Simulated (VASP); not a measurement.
# Al16ClO24 (a cell with a defect) in VASP: a series of runs

Runs on Al16ClO24 (a cell with a defect). Level: PBE. Tasks: single point.

Program: VASP 6.6.1. These are calculated values, not measurements. Logs are shortened: lines on timing, memory, paths and dates and some standing lists are left out, and cuts for length are marked.

### 1 The cell of the first run

The cell holds a defect, 41 atoms: a = 5.181 Å, b = 10.361 Å, c = 10.361 Å, α = 55.29°, β = 55.29°, γ = 55.29°.

### 2 Single point, PBE

INCAR

```
PREC = Accurate ; ENCUT = 520
EDIFF = 1E-6 ; ISMEAR = -1
SIGMA = 0.01 ; LREAL = Auto
LASPH = T ; NELM = 120
ALGO = Normal ; ISIF = 2
LWAVE = F ; LCHARG = F
GGA = PE ; NBANDS = 126
NELECT = 200.0 ; GGA_COMPAT = F
```

KPOINTS

```
Automatic mesh
0
Gamma
  1 1 1
  0.25 0.25 0.25
```

POSCAR

```
Al16ClO24
1.0
    2.4039417600      1.3879164200      4.3742070900
   -4.8078835200      2.7758328500      8.7484141900
    0.0000000000     -5.5516656900      8.7484141900
Al O Cl
16 24 1
Direct
    0.6324873904      0.3267802470      0.3393677168
    0.8515208765      0.4320847289      0.4341872302
    0.1597411763      0.0716516455      0.0642538297
    0.3479918400      0.1766407018      0.1969686814
    0.6391851210      0.3104481737      0.7986313543
    0.8329278551      0.4269592629      0.9056555016
    0.1576206462      0.0759178454      0.5823696792
    0.3455521785      0.1821606283      0.7055480068
    0.6456843184      0.8312842740      0.3229828186
    0.8545066967      0.9348698491      0.4235090036
    0.1477920035      0.5754341601      0.0841396442
    0.3495449234      0.6777135851      0.1797369358
    0.6374030755      0.8183317325      0.8212854375
    0.8515905929      0.9155836319      0.9303197378
    0.1319937519      0.5867509455      0.5684117512
    0.3512560415      0.6875369323      0.6735862925
    0.4453650530      0.0309693771      0.3815074473
    0.9458758991      0.1345545910      0.2787325006
    0.0427498977      0.3683734212      0.2620361221
    0.7440020833      0.2228826103      0.0369479728
    0.2456266672      0.2771820460      0.4854526806
    0.5261913991      0.4731317628      0.1412847265
    0.4620228869     -0.0124283372      0.8877497698
    0.9665134166      0.1122817804      0.7878231676
   -0.0147852129      0.3999206591      0.7032536537
    0.7391262055      0.2212203253      0.5474178108
    0.3121052428      0.2414220280      0.8624598208
    0.5307236904      0.4870951145      0.6188562685
    0.4318669273      0.5330491141      0.3792649568
    0.9291101770      0.6325199649      0.2865393092
    0.0516902065      0.8817273208      0.2227772345
    0.7547330410      0.7124425145      0.0415838715
    0.2497179712      0.7900465160      0.4646050438
    0.5448596816      0.9852951475      0.1222370945
    0.4538294443      0.5811274777      0.8608086021
    0.9529134341      0.6370707189      0.7621616969
    0.0588390554      0.8804122237      0.7211711130
    0.7461165017      0.7331625466      0.5205269708
    0.2325640991      0.7807756323      0.9863211472
    0.5643497623      0.9703242889      0.6232169650
    1.1622036732      0.4013820313     -0.0046358648
```

Potentials or basis: VASP PAW PBE potentials, release 64 (Al, O, Cl).

The run is started by

```bash
cat potpaw_PBE.64/Al/POTCAR potpaw_PBE.64/O/POTCAR potpaw_PBE.64/Cl/POTCAR > POTCAR
mpirun -np 1 vasp_std > vasp.out
```

OUTCAR:

```text
PREC = Accurate
   ENCUT = 520
   EDIFF = 1E-6
   ISMEAR = -1
   LREAL = Auto
   LASPH = T
   NELM = 120
   ISIF = 2
   GGA = PE
   NELECT = 200.0

 ion  position               nearest neighbor table
   1  0.632  0.327  0.339-  21 1.85  18 1.89  22 1.90  29 1.95  19 2.01  26 2.03   2 2.71  12 2.82
                             4 2.86   8 2.91  41 3.00   2 3.19  10 3.22
   2  0.852  0.432  0.434-  19 1.78  28 1.81  30 1.86  21 1.89  26 2.06  29 2.07   1 2.71  11 2.80
                             7 2.85  15 2.87   5 2.91   1 3.19   9 3.24
   3  0.160  0.072  0.064-  31 1.85  20 1.88  23 1.89  27 1.90  34 1.97  18 2.15  14 2.77  10 2.86
                             6 2.88   8 2.90   4 2.91  12 3.20   4 3.27
   4  0.348  0.177  0.197-  17 1.77  20 1.88  19 1.91  18 1.96  34 2.03  41 2.22   9 2.75   1 2.86
                             3 2.91   7 3.15   5 3.16  11 3.24   3 3.27
   5  0.639  0.310  0.799-  24 1.78  28 1.81  27 1.84  25 1.97  41 2.22  20 2.37   6 2.80   8 2.83
                             2 2.91  16 2.99   4 3.16  14 3.17   7 3.17   8 3.23   6 3.26
   6  0.833  0.427  0.906-  35 1.80  25 1.91  20 1.91  36 2.03  27 2.08  22 2.18  41 2.20  15 2.74
                             5 2.80  11 2.82   3 2.88   8 3.14  13 3.24   5 3.26  16 3.33
   7  0.158  0.076  0.582-  37 1.86  17 1.88  26 1.91  40 1.92  21 1.93  24 1.93  10 2.80  14 2.82
                             8 2.83   2 2.85   4 3.15   5 3.17  16 3.20   8 3.28
   8  0.346  0.182  0.706-  26 1.84  23 1.89  27 1.94  25 1.94  24 2.03  21 2.16  40 2.24   5 2.83
                             7 2.83  13 2.89   3 2.90   1 2.91   6 3.14   5 3.23  15 3.25   7 3.28
   9  0.646  0.831  0.323-  30 1.83  33 1.84  34 1.91  38 1.93  31 1.98  17 2.00  10 2.70   4 2.75
                            16 2.80  12 2.82  10 3.23   2 3.24  14 3.24
  10  0.855  0.935  0.424-  40 1.84  33 1.84  18 1.88  17 1.96  31 1.98  38 2.00   9 2.70  15 2.78
                             7 2.80   3 2.86  13 3.21   1 3.22   9 3.23
  11  0.148  0.575  0.084-  32 1.84  22 1.89  35 1.91  39 1.96  30 1.99  19 2.00  41 2.40  12 2.61
                            14 2.75   2 2.80   6 2.82   4 3.24  12 3.28  16 3.35
  12  0.350  0.678  0.180-  32 1.85  29 1.86  31 1.90  39 1.93  22 1.96  30 2.00  11 2.61   1 2.82
                             9 2.82  13 2.85  15 3.18   3 3.20  11 3.28
  13  0.637  0.818  0.821-  23 1.80  36 1.80  40 1.83  39 1.89  37 2.13  32 2.18  14 2.74  16 2.84
                            12 2.85   8 2.89  14 3.20  10 3.21   6 3.24
  14  0.852  0.916  0.930-  39 1.85  24 1.91  34 1.93  23 1.94  37 1.95  32 1.95  13 2.74  11 2.75
                             3 2.77   7 2.82   5 3.17  13 3.20   9 3.24   8 3.36
  15  0.132  0.587  0.568-  29 1.83  38 1.83  25 1.91  36 1.92  28 1.95  33 2.03   6 2.74  16 2.76
                            10 2.78   2 2.87  12 3.18  16 3.18   8 3.25
  16  0.351  0.688  0.674-  35 1.83  37 1.83  38 1.86  36 1.97  28 2.01  33 2.03  15 2.76   9 2.80
                            13 2.84   5 2.99  15 3.18   7 3.20   6 3.33  11 3.35
  17  0.445  0.031  0.382-   4 1.77   7 1.88  10 1.96   9 2.00
  18  0.946  0.135  0.279-  10 1.88   1 1.89   4 1.96   3 2.15
  19  0.043  0.368  0.262-   2 1.78   4 1.91  11 2.00   1 2.01  41 2.31
  20  0.744  0.223  0.037-   3 1.88   4 1.88   6 1.91   5 2.37
  21  0.246  0.277  0.485-   1 1.85   2 1.89   7 1.93   8 2.16
  22  0.526  0.473  0.141-  11 1.89   1 1.90  12 1.96   6 2.18
  23  0.462  0.988  0.888-  13 1.80   3 1.89   8 1.89  14 1.94
  24  0.967  0.112  0.788-   5 1.78  14 1.91   7 1.93   8 2.03
  25  0.985  0.400  0.703-   6 1.91  15 1.91   8 1.94   5 1.97
  26  0.739  0.221  0.547-   8 1.84   7 1.91   1 2.03   2 2.06
  27  0.312  0.241  0.862-   5 1.84   3 1.90   8 1.94   6 2.08  41 2.27
  28  0.531  0.487  0.619-   5 1.81   2 1.81  15 1.95  16 2.01
  29  0.432  0.533  0.379-  15 1.83  12 1.86   1 1.95   2 2.07
  30  0.929  0.633  0.287-   9 1.83   2 1.86  11 1.99  12 2.00
  31  0.052  0.882  0.223-   3 1.85  12 1.90  10 1.98   9 1.98
  32  0.755  0.712  0.042-  11 1.84  12 1.85  14 1.95  13 2.18
  33  0.250  0.790  0.465-  10 1.84   9 1.84  15 2.03  16 2.03
  34  0.545  0.985  0.122-   9 1.91  14 1.93   3 1.97   4 2.03
  35  0.454  0.581  0.861-   6 1.80  16 1.83  11 1.91
  36  0.953  0.637  0.762-  13 1.80  15 1.92  16 1.97   6 2.03
  37  0.059  0.880  0.721-  16 1.83   7 1.86  14 1.95  13 2.13
  38  0.746  0.733  0.521-  15 1.83  16 1.86   9 1.93  10 2.00
  39  0.233  0.781  0.986-  14 1.85  13 1.89  12 1.93  11 1.96
  40  0.564  0.970  0.623-  13 1.83  10 1.84   7 1.92   8 2.24
  41  0.162  0.401  0.995-   6 2.20   4 2.22   5 2.22  27 2.27  19 2.31  11 2.40   1 3.00

  LATTYP: Found a base centered monoclinic cell.
 ALAT       =    14.1357249055
 B/A-ratio  =     0.6802457681
 C/A-ratio  =     0.3664920511
 COS(beta)  =    -0.1016821385

  Lattice vectors:

 A1 = (   7.2118252800,  -1.3879164300,  -4.3742071000)
 A2 = (   2.4039417600,   6.9395821100,  -4.3742071000)
 A3 = (   2.4039417600,   1.3879164200,   4.3742070900)

Analysis of symmetry for initial positions (statically):
=====================================================================
 Subroutine PRICEL returns:
[... 140 lines left out ...]
  Cartesian coordinates                     Fractional coordinates (reciprocal lattice)
     0.207991728  0.120084080  0.076204287     1.000000000  0.000000000  0.000000000
    -0.103995864  0.060042040  0.038102144    -0.000000000  1.000000000  0.000000000
    -0.000000000 -0.120084080  0.038102144     0.000000000  0.000000000  1.000000000

  Length of vectors
     0.251967932  0.125983966  0.125983966

  Shift w.r.t. Gamma in fractional coordinates (k-lattice)
     0.250000000  0.250000000  0.250000000

 Subroutine IBZKPT returns following result:
 ===========================================

 Found      1 irreducible k-points:

 Following reciprocal coordinates:
            Coordinates               Weight
  0.250000  0.250000  0.250000      2.000000
   k-points           NKPTS =      1   k-points in BZ     NKDIM =      1   number of bands    NBANDS=    126
   number of dos      NEDOS =    301   number of ions     NIONS =     41
   total plane-waves  NPLWV = 256000
   dimension x,y,z NGX =    40 NGY =   80 NGZ =   80
   dimension x,y,z NGXF=    80 NGYF=  160 NGZF=  160
   ions per type =              16  24   1
   NGX,Y,Z   is equivalent  to a cutoff of  12.84, 12.84, 12.84 a.u.
   NGXF,Y,Z  is equivalent  to a cutoff of  25.67, 25.67, 25.67 a.u.
 SYSTEM =  unknown system
   PREC   = accura    normal or accurate (medium, high low for compatibility)
   ISTART =      0    job   : 0-new  1-cont  2-samecut
   ICHARG =      2    charge: 1-file 2-atom 10-const
   ISPIN  =      1    spin polarized calculation?
   LNONCOLLINEAR =      F non collinear calculations
   LSORBIT =      F    spin-orbit coupling
   LASPH  =      T    aspherical Exc in radial PAW
   ENCUT  =  520.0 eV  38.22 Ry    6.18 a.u.   9.63 19.27 19.27*2*pi/ulx,y,z
   NELM   =    120;   NELMIN=  2; NELMDL= -5     # of ELM steps
   EDIFF  = 0.1E-05   stopping-criterion for ELM
   LREAL  =      T    real-space projection
   EDIFFG = 0.1E-04   stopping-criterion for IOM
   NSW    =      0    number of steps for IOM
   IBRION =     -1    ionic relax: 0-MD 1-quasi-New 2-CG
   NFREE  =      0    steps in history (QN), initial steepest desc. (CG)
   ISIF   =      2    stress and relaxation
   ISYM   =      2    0-nonsym 1-usesym 2-fastsym
   POTIM  = 0.5000    time-step for ionic-motion
   TEBEG  =    0.0;   TEEND  =   0.0 temperature during run
   PSTRESS=    0.0 pullay stress
   NELECT =     200.0000    total number of electrons
   NUPDOWN=      -1.0000    fix difference up-down
   EMIN   =  10.00;   EMAX   =-10.00  energy-range for DOS
   EFERMI =   0.00;   METHOD = LEGACY
   ISMEAR =    -1;   SIGMA  =   0.01  broadening in eV -4-tet -1-fermi 0-gaus
   EFERMI_NEDOS =   21; number of points for ismear=-14 and -15
   IALGO  =     38    algorithm
   IMIX   =      4    mixing-type and parameters
     AMIX     =   0.40;   BMIX     =  1.00
     AMIX_MAG =   1.60;   BMIX_MAG =  1.00
  volume/ion in A,a.u.               =       8.54        57.65
  Fermi-wavevector in a.u.,A,eV,Ry     =   1.358164  2.566558 25.097435  1.844609
  Thomas-Fermi vector in A             =   2.485021
   LORBIT       =      0    0 simple, 1 ext, 2 COOP (PROOUT), +10 PAW based schemes
   GGA     = PE    functional components
   LHFCALC =     F    Hartree Fock is set to
   AEXX    =    0.0000 exact exchange contribution
   IVDW    =     0    specifies the selected vdW correction
   LEPSILON=     F    determine dielectric tensor
   LRPA    =     F    only Hartree local field effects (RPA)
 non-spin polarized calculation
  energy-cutoff  :      520.00
  volume of cell :      350.27
 maximum number of plane-waves:      9444
 NGX is ok and might be reduce to    40

 number of electron     200.0000002 magnetization

 Free energy of the ion-electron system (eV)
  ---------------------------------------------------
  ext. energy  EPLUGINS =         0.00000000
  ---------------------------------------------------
  free energy    TOTEN  =      -282.71391976 eV

  energy without entropy =     -282.71391976  energy(sigma->0) =     -282.71391976

 E-fermi :   8.1752     XC(G=0): -11.7957

 val. band max:        7.8525181816   @ k =   0.2500   0.2500   0.2500
 cond. band min:      13.0576251299   @ k =   0.2500   0.2500   0.2500
 fundamental gap:      5.2051069483
 Fermi energy:         8.1752313693

 k-point     1 :       0.2500    0.2500    0.2500
  band No.  band energies     occupation
      1     -12.7211      2.00000
      2     -11.8117      2.00000
      3     -11.7723      2.00000
      4     -11.5919      2.00000
      5     -11.5243      2.00000
      6     -11.3795      2.00000
[... 104 lines left out ...]
    111      15.9899      0.00000
    112      16.0847      0.00000
 [bands above 112 left out]

------------------------ aborting loop because EDIFF is reached ----------------------------------------

  FORCE on cell =-STRESS in cart. coord.  units (eV):
  Direction    XX          YY          ZZ          XY          YZ          ZX
  --------------------------------------------------------------------------------------
  -------------------------------------------------------------------------------------
  Total       45.5913240     39.3099457     39.5782731     -1.8539806     -6.4871232     -4.6122386
  in kB      208.5426789    179.8105573    181.0379340     -8.4804310    -29.6732347    -21.0971850
  external PRESSURE =     189.7970567 kB  Pullay stress =       0.0000000 kB

 VOLUME and BASIS-vectors are now :
 -----------------------------------------------------------------------------
  energy-cutoff  :      520.00
  volume of cell :      350.27
      direct lattice vectors                 reciprocal lattice vectors
     2.403941760  1.387916420  4.374207090     0.207991728  0.120084080  0.076204287
    -4.807883520  2.775832850  8.748414190    -0.103995864  0.060042040  0.038102144
     0.000000000 -5.551665690  8.748414190    -0.000000000 -0.120084080  0.038102144

 POSITION                                       TOTAL-FORCE (eV/Angst)
 -----------------------------------------------------------------------------------
     -0.05066     -0.09913      8.59437        -0.003307     -0.002245     -0.008654
     -0.03041     -0.02923     11.30323        -0.006136      0.000116      0.011449
      0.03952      0.06388      1.88770         0.001411     -0.001871     -0.004140
     -0.01272     -0.12020      4.79068        -0.010313      0.018601     -0.001667
      0.04397     -2.68485     12.49862        -0.012556     -0.006898      0.022113
     -0.05046     -2.68669     15.30166         0.014757     -0.010535      0.033966
[... 33 lines left out ...]
     -3.30854      0.01684     16.40954         0.000182     -0.006300      0.007010
     -1.53987     -4.18663     12.92883         0.009495     -0.003740     -0.014336
 -----------------------------------------------------------------------------------
    total drift:                                0.007868      0.007538      0.004087

  FREE ENERGIE OF THE ION-ELECTRON SYSTEM (eV)
  ---------------------------------------------------
  free  energy   TOTEN  =      -282.7139197569 eV

  energy  without entropy=     -282.7139197569  energy(sigma->0) =     -282.71391976
```

Wall time 2.2 min (1 thread of Intel Xeon 8481C, shared host); peak memory 0.54 GiB.

What came out:

* Free energy: -282.7139 eV
* Largest force: 0.039 eV/Å

Forces on the atoms (eV/Å):
```
Al  -0.003 -0.002 -0.009
Al  -0.006  0.000  0.011
Al   0.001 -0.002 -0.004
Al  -0.010  0.019 -0.002
Al  -0.013 -0.007  0.022
Al   0.015 -0.011  0.034
Al   0.007 -0.001 -0.014
Al   0.015  0.003 -0.013
Al  -0.002  0.000 -0.005
Al   0.002 -0.001  0.004
Al   0.003 -0.004 -0.002
Al  -0.006  0.007  0.012
Al  -0.005 -0.010 -0.005
Al  -0.001  0.010  0.013
Al  -0.005  0.000 -0.006
Al   0.005  0.008  0.004
O   -0.001 -0.007  0.003
O    0.004  0.002 -0.005
O    0.005  0.029 -0.021
O   -0.004 -0.001 -0.002
O   -0.005 -0.004  0.002
O    0.018  0.008 -0.004
O   -0.014 -0.002  0.020
O   -0.003 -0.002  0.001
O    0.005  0.009 -0.004
O    0.002  0.006 -0.001
O   -0.018 -0.006  0.003
O   -0.010 -0.003  0.003
O    0.006  0.002  0.004
O    0.002 -0.004 -0.005
O    0.002 -0.004 -0.002
O    0.000 -0.005 -0.008
O    0.000  0.000  0.000
O   -0.002 -0.001  0.004
O   -0.007 -0.011 -0.018
O    0.014 -0.008  0.000
O    0.000  0.001 -0.007
O    0.004 -0.003  0.001
O   -0.003  0.006  0.002
O    0.000 -0.006  0.007
Cl   0.009 -0.004 -0.014
```

Levels at points of the mesh, in eV from the Fermi level:
| k point | band 97 | band 98 | band 99 | band 100 | band 101 | band 102 | band 103 | band 104 |
| --- | --- | --- | --- | --- | --- | --- | --- | --- |
| (0.25, 0.25, 0.25) | -1.53 | -1.27 | -0.82 | -0.32 | 4.88 | 5.80 | 6.06 | 6.58 |

Caveat: the k points lie up to 1.22 Å⁻¹ apart, too coarse for converged energies, forces and pressures; the cell carries a net charge on a neutralising background, which shifts energy and pressure; the cell is charged against a uniform background, so pressure and absolute levels hang on convention.

(Part 1 of 2 ends here.)
